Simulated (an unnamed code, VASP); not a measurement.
# La: VASP beside the unnamed code

Contents of INCAR:

```
PREC     = Accurate       # precision mode
ENCUT    = 520            # plane-wave cutoff, eV
EDIFF    = 1E-6           # SCF threshold, eV
ISMEAR   = -1             # smearing method
SIGMA    = 0.1            # smearing width, eV
LREAL    = False          # projectors in reciprocal space
LASPH    = True           # aspherical terms in the spheres
NELM     = 60             # most SCF steps
ALGO     = Normal         # electronic algorithm
ISIF     = 2              # what is computed and relaxed
LWAVE    = False          # write WAVECAR
LCHARG   = False          # write CHGCAR
NBANDS   = 18             # bands
```

File KPOINTS:

```
regular mesh
0
Gamma
  12 12 9
```

The input POSCAR:

```
La
1.0
   -2.9931795459      2.9917004284      1.8542934313
    2.9917004284     -2.9931795459      1.8542934313
    3.0081752109      3.0081752109     -1.8570024377
La
2
Direct
    0.0001551023      0.9998448977      0.0000000000
    0.7498448977      0.2501551023      0.5000000000
```

Input for the unnamed code:

```yaml
crystal:
  lattice:
    - [-2.9931795459, 2.9917004284, 1.8542934313]
    - [2.9917004284, -2.9931795459, 1.8542934313]
    - [3.0081752109, 3.0081752109, -1.8570024377]
  atoms:
    - { symbol: La, position: [0.0001551023, 0.9998448977, 0.0] }
    - { symbol: La, position: [0.7498448977, 0.2501551023, 0.5] }
hamiltonian:
  xc: lda
  pseudopotentials:
    kind: paw
    paw:
      La: "pseudopotentials/La.paw"
basis:
  ecutwfc: 420
  fft_grid_basis: typed
kpoints:
  mp_grid: { grid: [12, 12, 9], shift: [0, 0, 0] }
magnetization:
  spin_polarized: false
scf:
  occupations: { method: fermi_dirac, width: 0.1 }
  lower_state_search: "off"
output:
  stress: true
```

Alike in both runs: task single point; functional LDA; k mesh 12 × 12 × 9; occupations fermi-dirac, width 0.1 eV; no spin polarisation.

```csv
,VASP,unnamed code
version,VASP 6.6.1,unnamed code
potentials or method,"VASP PAW LDA potentials, release 64 (La)","plane waves (420 eV) with PAW, scalar-relativistic"
plane-wave cutoff (eV),520,420
valence electrons in the cell,22,22
```

The unnamed code gave:

* pressure (GPa): -2.4
* traceless stress, the component that is largest in VASP (GPa): -0.29

What did VASP give for the same quantities?

Pressure (GPa): -2.5; traceless stress, the component that is largest in VASP (GPa): -0.21.

The unnamed code warns that its potentials were made for another functional, while VASP's fit it. LDA's correlation is that of Perdew and Zunger in VASP and of Perdew and Wang (1992) in the unnamed code.

Neither program's run includes spin-orbit coupling.

Time and hardware:

- unnamed code: 12 s of wall time on 2 threads of an Arm Neoverse V1.

Each time is that of a single run on a shared host, so it is rough. A run may also have computed things that aren't shown. The unnamed code was a development build. These times show the scale of the cost.
